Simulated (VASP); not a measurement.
# InAs in VASP: further runs, part 2 of 2

VASP 6.6.1. Earlier steps stand in the parts before.

## (4) Single point, PBE+D3(BJ) (layers slid over each other, then relaxed in part)

INCAR reads:

```
SYSTEM = InAs
ALGO = Normal
DIPOL = 0.5 0.5 0.346
EDIFF = 1E-6
ENCUT = 400
GGA = PE
GGA_COMPAT = .False.
IDIPOL = 3
ISIF = 2
ISMEAR = 0
IVDW = 12
LASPH = .True.
LCHARG = .True.
LDIPOL = .True.
LELF = .True.
LREAL = .False.
LVACPOTAV = .True.
LVHAR = .True.
LWAVE = .False.
NBANDS = 26
NELM = 120
NELMDL = -8
PREC = Accurate
SIGMA = 0.05
```

KPOINTS reads:

```
k-points
0
Gamma
  6 6 1
  0 0 0
```

POSCAR reads:

```
InAs
1.0
    4.3353545871      0.0000000000      0.0000000000
   -2.1676772936      3.7545272069      0.0000000000
    0.0000000000      0.0000000000     18.8390631830
In As
2 2
Direct
    0.3333333333      0.6666666667      0.2830836547
    0.8888888889      0.7777777778      0.4595009564
    0.6666666666      0.3333333333      0.2388653807
    0.5555555556      1.1111111111      0.4013788278
```

Potentials or basis: VASP PAW PBE potentials, release 64 (In_d, As).

The run is started by

```sh
$ cat potpaw_PBE.64/In_d/POTCAR potpaw_PBE.64/As/POTCAR > POTCAR
$ mpirun -np 1 vasp_std > vasp.out
```

OUTCAR:

```text
SYSTEM = InAs
   EDIFF = 1E-6
   ENCUT = 400
   GGA = PE
   ISIF = 2
   ISMEAR = 0
   IVDW = 12
   LASPH = .True.
   LREAL = .False.
   NELM = 120
   NELMDL = -8
   PREC = Accurate
 IVDW          = 12

 ion  position               nearest neighbor table
   1  0.333  0.667  0.283-   3 2.64   3 2.64   3 2.64   4 2.78   2 3.99   2 3.99
   2  0.889  0.778  0.460-   4 2.73   4 2.73   4 2.73   1 3.99   1 3.99
   3  0.667  0.333  0.239-   1 2.64   1 2.64   1 2.64
   4  0.556  0.111  0.401-   2 2.73   2 2.73   2 2.73   1 2.78

  LATTYP: Found a hexagonal cell.
 ALAT       =     4.3353545871
 C/A-ratio  =     4.3454492140

  Lattice vectors:

 A1 = (   4.3353545871,   0.0000000000,   0.0000000000)
 A2 = (  -2.1676772936,   3.7545272069,   0.0000000000)
 A3 = (   0.0000000000,   0.0000000000,  18.8390631830)

Analysis of symmetry for initial positions (statically):
=====================================================================
 Subroutine PRICEL returns:
 Original cell was already a primitive cell.

 Routine SETGRP: Setting up the symmetry group for a
 hexagonal supercell.

 Subroutine GETGRP returns: Found  2 space group operations
 (whereof  2 operations were pure point group operations)
 out of a pool of 24 trial point group operations.

The static configuration has the point symmetry C_1h.

Analysis of symmetry for dynamics (positions and initial velocities):
=====================================================================
 Subroutine PRICEL returns:
 Original cell was already a primitive cell.

 Routine SETGRP: Setting up the symmetry group for a
 hexagonal supercell.

 Subroutine GETGRP returns: Found  2 space group operations
 (whereof  2 operations were pure point group operations)
 out of a pool of 24 trial point group operations.

The dynamic configuration has the point symmetry C_1h.

 Subroutine INISYM returns: Found  2 space group operations
 (whereof  2 operations are pure point group operations),
 and found     1 'primitive' translations

----------------------------------------------------------------------------------------

                                     Primitive cell

  volume of cell :     306.6473

  direct lattice vectors                    reciprocal lattice vectors
     4.335354587  0.000000000  0.000000000     0.230661640  0.133172560  0.000000000
    -2.167677294  3.754527207  0.000000000     0.000000000  0.266345120  0.000000000
     0.000000000  0.000000000 18.839063183     0.000000000  0.000000000  0.053081196

  length of vectors
     4.335354587  4.335354587 18.839063183     0.266345120  0.266345120  0.053081196

  position of ions in fractional coordinates (direct lattice)
     0.333333333  0.666666667  0.283083655
     0.888888889  0.777777778  0.459500956
     0.666666667  0.333333333  0.238865381
     0.555555556  0.111111111  0.401378828

  ion indices of the primitive-cell ions
   primitive index   ion index
                 1           1
                 2           2
[... 31 lines left out ...]
  0.000000  0.000000  0.000000      1.000000
  0.166667  0.000000  0.000000      4.000000
  0.000000  0.166667  0.000000      2.000000
  0.333333  0.000000  0.000000      4.000000
  0.000000  0.333333  0.000000      2.000000
  0.500000  0.000000  0.000000      2.000000
  0.000000  0.500000  0.000000      1.000000
  0.166667  0.166667  0.000000      4.000000
 -0.333333  0.166667  0.000000      2.000000
  0.333333  0.166667  0.000000      4.000000
 -0.166667  0.500000  0.000000      4.000000
  0.500000  0.333333  0.000000      4.000000
  0.333333  0.333333  0.000000      2.000000
   k-points           NKPTS =     13   k-points in BZ     NKDIM =     13   number of bands    NBANDS=     26
   number of dos      NEDOS =    301   number of ions     NIONS =      4
   total plane-waves  NPLWV =  98784
   dimension x,y,z NGX =    28 NGY =   28 NGZ =  126
   dimension x,y,z NGXF=    56 NGYF=   56 NGZF=  252
   ions per type =               2   2
   NGX,Y,Z   is equivalent  to a cutoff of  10.74, 10.74, 11.12 a.u.
   NGXF,Y,Z  is equivalent  to a cutoff of  21.47, 21.47, 22.24 a.u.
 SYSTEM =  InAs
   PREC   = accura    normal or accurate (medium, high low for compatibility)
   ISTART =      0    job   : 0-new  1-cont  2-samecut
   ICHARG =      2    charge: 1-file 2-atom 10-const
   ISPIN  =      1    spin polarized calculation?
   LNONCOLLINEAR =      F non collinear calculations
   LSORBIT =      F    spin-orbit coupling
   LASPH  =      T    aspherical Exc in radial PAW
   ENCUT  =  400.0 eV  29.40 Ry    5.42 a.u.   7.07  7.07 30.72*2*pi/ulx,y,z
   NELM   =    120;   NELMIN=  2; NELMDL= -8     # of ELM steps
   EDIFF  = 0.1E-05   stopping-criterion for ELM
   LREAL  =      F    real-space projection
   EDIFFG = 0.1E-04   stopping-criterion for IOM
   NSW    =      0    number of steps for IOM
   IBRION =     -1    ionic relax: 0-MD 1-quasi-New 2-CG
   NFREE  =      0    steps in history (QN), initial steepest desc. (CG)
   ISIF   =      2    stress and relaxation
   ISYM   =      2    0-nonsym 1-usesym 2-fastsym
   POTIM  = 0.5000    time-step for ionic-motion
   TEBEG  =    0.0;   TEEND  =   0.0 temperature during run
   PSTRESS=    0.0 pullay stress
   NELECT =      36.0000    total number of electrons
   NUPDOWN=      -1.0000    fix difference up-down
   EMIN   =  10.00;   EMAX   =-10.00  energy-range for DOS
   EFERMI =   0.00;   METHOD = LEGACY
   ISMEAR =     0;   SIGMA  =   0.05  broadening in eV -4-tet -1-fermi 0-gaus
   EFERMI_NEDOS =   21; number of points for ismear=-14 and -15
   IALGO  =     38    algorithm
   IMIX   =      4    mixing-type and parameters
     AMIX     =   0.40;   BMIX     =  1.00
     AMIX_MAG =   1.60;   BMIX_MAG =  1.00
  volume/ion in A,a.u.               =      76.66       517.34
  Fermi-wavevector in a.u.,A,eV,Ry     =   0.801609  1.514821  8.742791  0.642577
  Thomas-Fermi vector in A             =   1.909129
   LORBIT       =      0    0 simple, 1 ext, 2 COOP (PROOUT), +10 PAW based schemes
   GGA     = PE    functional components
   LHFCALC =     F    Hartree Fock is set to
   AEXX    =    0.0000 exact exchange contribution
   IVDW    =    12    specifies the selected vdW correction
   LEPSILON=     F    determine dielectric tensor
   LRPA    =     F    only Hartree local field effects (RPA)
 non-spin polarized calculation
 Gauss-broadening in eV      SIGMA  =   0.05
  energy-cutoff  :      400.00
  volume of cell :      306.65
 maximum number of plane-waves:      5613
   NGX = 15   NGY = 15   NGZ = 61

 dipolmoment           0.000000      0.000000      0.018005 electrons x Angstroem

 number of electron      35.9999991 magnetization

 dipolmoment           0.000000      0.000000     -0.051115 electrons x Angstroem

 Free energy of the ion-electron system (eV)
  ---------------------------------------------------
  ext. energy  EPLUGINS =         0.00000000
  ---------------------------------------------------
  free energy    TOTEN  =       -13.77808264 eV

  energy without entropy =      -13.77556202  energy(sigma->0) =      -13.77682233

 E-fermi :  -1.0595     XC(G=0):  -4.0168

 val. band max:       -1.1042594845   @ k =   0.5000   0.3333   0.0000
 cond. band min:      -1.0303359356   @ k =   0.5000   0.0000   0.0000
 fundamental gap:      0.0739235489
 Fermi energy:        -1.0594560254

 k-point     1 :       0.0000    0.0000    0.0000
  band No.  band energies     occupation
      1     -15.7373      2.00000
      2     -15.6929      2.00000
      3     -15.6729      2.00000
      4     -15.6356      2.00000
      5     -15.6024      2.00000
      6     -15.5007      2.00000
[... 366 lines left out ...]
     25       4.4130      0.00000
     26       5.1570      0.00000

------------------------ aborting loop because EDIFF is reached ----------------------------------------

 Edisp (eV)   -0.88506

 E8    (eV) :    -0.4287

  FORCE on cell =-STRESS in cart. coord.  units (eV):
  Direction    XX          YY          ZZ          XY          YZ          ZX
  --------------------------------------------------------------------------------------
  -------------------------------------------------------------------------------------
  Total      -0.69900     0.54625    -0.01669    -0.00000    -0.02310     0.00000
  in kB      -3.65213     2.85408    -0.08719    -0.00000    -0.12069     0.00000
  external pressure =       -0.30 kB  Pullay stress =        0.00 kB

 VOLUME and BASIS-vectors are now :
 -----------------------------------------------------------------------------
  energy-cutoff  :      400.00
  volume of cell :      306.65
      direct lattice vectors                 reciprocal lattice vectors
     4.335354587  0.000000000  0.000000000     0.230661640  0.133172560  0.000000000
    -2.167677294  3.754527207  0.000000000     0.000000000  0.266345120  0.000000000
     0.000000000  0.000000000 18.839063183     0.000000000  0.000000000  0.053081196

 POSITION                                       TOTAL-FORCE (eV/Angst)
 -----------------------------------------------------------------------------------
     -0.00000      2.50302      5.33303         0.000000     -0.271994      0.000065
      2.16768      2.92019      8.65657        -0.000000      0.290170      0.011513
      2.16768      1.25151      4.50000        -0.000000      0.308966     -0.007652
      2.16768      0.41717      7.56160         0.000000     -0.327142     -0.003927
 -----------------------------------------------------------------------------------
    total drift:                               -0.000003      0.000302      0.000109

  FREE ENERGIE OF THE ION-ELECTRON SYSTEM (eV)
  ---------------------------------------------------
  free  energy   TOTEN  =       -14.6631418641 eV

  energy  without entropy=      -14.6606212445  energy(sigma->0) =      -14.66188155

 vacuum level on the upper side and lower side of the slab         3.022         3.590
```

Wall time 90 s (1 thread of Intel Xeon 8481C, shared host); peak memory 0.34 GiB.

Results:

```
Free energy                : -14.6631 eV
Largest force              : 0.327 eV/Å
Band gap on the k mesh     : 0.07 eV (least direct gap 0.27 eV)
Dispersion energy per atom : -0.221 eV
```

Forces on the atoms (eV/Å):
```
In   0.000 -0.272  0.000
In   0.000  0.290  0.012
As   0.000  0.309 -0.008
As   0.000 -0.327 -0.004
```

Levels at points of the mesh, in eV from the valence-band top:
```tsv
k point	band 14	band 15	band 16	band 17	band 18	band 19	band 20	band 21	band 22	band 23
(0.00, 0.00, 0.00)	-2.32	-1.19	-0.75	-0.62	-0.56	0.48	1.13	1.85	3.74	3.85
(0.50, 0.00, 0.00)	-4.99	-2.93	-2.07	-1.65	-0.48	0.07	1.27	2.42	3.26	4.48
(0.00, 0.50, 0.00)	-5.16	-2.35	-2.30	-1.59	-1.20	0.99	1.33	1.99	3.13	4.95
```

Caveat: the cell differs from its parent crystal (layers slid over each other, then relaxed in part); semilocal functionals underestimate gaps, and a narrow one can read as zero; spin-orbit coupling is left out, which moves the levels of the heavy elements.

## (5) The runs side by side

| cell | gap on the mesh (eV) | largest force (eV/Å) |
| --- | --- | --- |
| a = 4.335, b = 4.335, c = 18.839 Å, angles 90.0, 90.0, 120.0°, 4 atoms, atomic positions A | none | 0.35 |
| a = 4.335, b = 4.335, c = 18.839 Å, angles 90.0, 90.0, 120.0°, 4 atoms, atomic positions B | 0.33 | 0.19 |
| a = 4.335, b = 4.335, c = 18.839 Å, angles 90.0, 90.0, 120.0°, 4 atoms, atomic positions C | 0.07 | 0.33 |

Alike in all rows: task single point; level PBE+D3(BJ); potentials or basis VASP PAW PBE potentials, release 64 (In_d, As); no spin polarisation; k mesh 6 × 6 × 1; cutoff (eV) 400; smearing gaussian 0.05 eV.

Caveats: spin-orbit coupling is left out, which moves the levels of the heavy elements; semilocal functionals underestimate gaps, and a narrow one can read as zero (at least some runs).

Total energies depend on the potentials used, so only differences within one code and one set of settings carry meaning.

The gap in the log of VASP goes by the Fermi energy; the results here count the filled bands.